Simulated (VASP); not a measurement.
Runs of VASP 6.6.1 on HgTe. The structure is that of space group P3_121 (No. 152), or close to it. The cells are those of the table. 

| task | level | potentials or basis | cell | cutoff (eV) | gap on the mesh (eV) | pressure (GPa) | relaxed volume (Å³/atom) | largest force (eV/Å) |
| --- | --- | --- | --- | --- | --- | --- | --- | --- |
| single point | r2SCAN | VASP PAW PBE potentials, release 64 (Hg, Te) | a = 4.676, b = 4.676, c = 10.384 Å, angles 90.0, 90.0, 120.0°, 6 atoms | 520 | (a) | 0.1 | - | 0.03 |
| relaxation of cell and atoms | PBE | VASP PAW PBE potentials, release 64 (Hg, Te) | relaxed from a = 4.655, b = 4.655, c = 10.423 Å, angles 90.0, 90.0, 120.0°, 6 atoms | 600 | 0.59 | 0.0 | 33.67 | - |
| relaxation of cell and atoms | LDA | VASP PAW LDA potentials, release 64 (Hg, Te) | relaxed from a = 4.655, b = 4.655, c = 10.423 Å, angles 90.0, 90.0, 120.0°, 6 atoms | 600 | 0.34 | 0.0 | 28.81 | - |
| relaxation of cell and atoms | PBEsol | VASP PAW PBE potentials, release 64 (Hg, Te) | relaxed from a = 4.655, b = 4.655, c = 10.423 Å, angles 90.0, 90.0, 120.0°, 6 atoms | 600 | 0.29 | 0.0 | (b) | 0.01 |
| single point | PBEsol | VASP PAW PBE potentials, release 64 (Hg, Te) | a = 4.655, b = 4.655, c = 10.423 Å, angles 90.0, 90.0, 120.0°, 6 atoms | 520 | 0.59 | -1.6 | - | 0.04 |

Alike in all rows: no spin polarisation; k mesh 6 × 6 × 4; smearing gaussian 0.02 eV.

Task: Estimate the missing entries.

Result: (a) 0.94; (b) 29.93.

Caveats: spin-orbit coupling is left out, which moves the levels of the heavy elements; the PAW data sets were made with another functional, which shifts forces and pressure a little (some runs).

A k mesh can miss the band edges, and the runs leave out spin-orbit coupling on Hg, Te.

Wall times with 6 atoms in the input: PBEsol single point, 4.3 min; r2SCAN single point, 13 min; PBE cell relaxation, 17 min; PBEsol cell relaxation, 31 min; LDA cell relaxation, 36 min. They ran on one MPI rank of various AMD EPYC and Intel Xeon processors. Launch command: `mpirun -np 1 vasp_std > vasp.out`. The times give a sense of scale, and aren't a controlled comparison. The hosts were shared, so the times are rough.
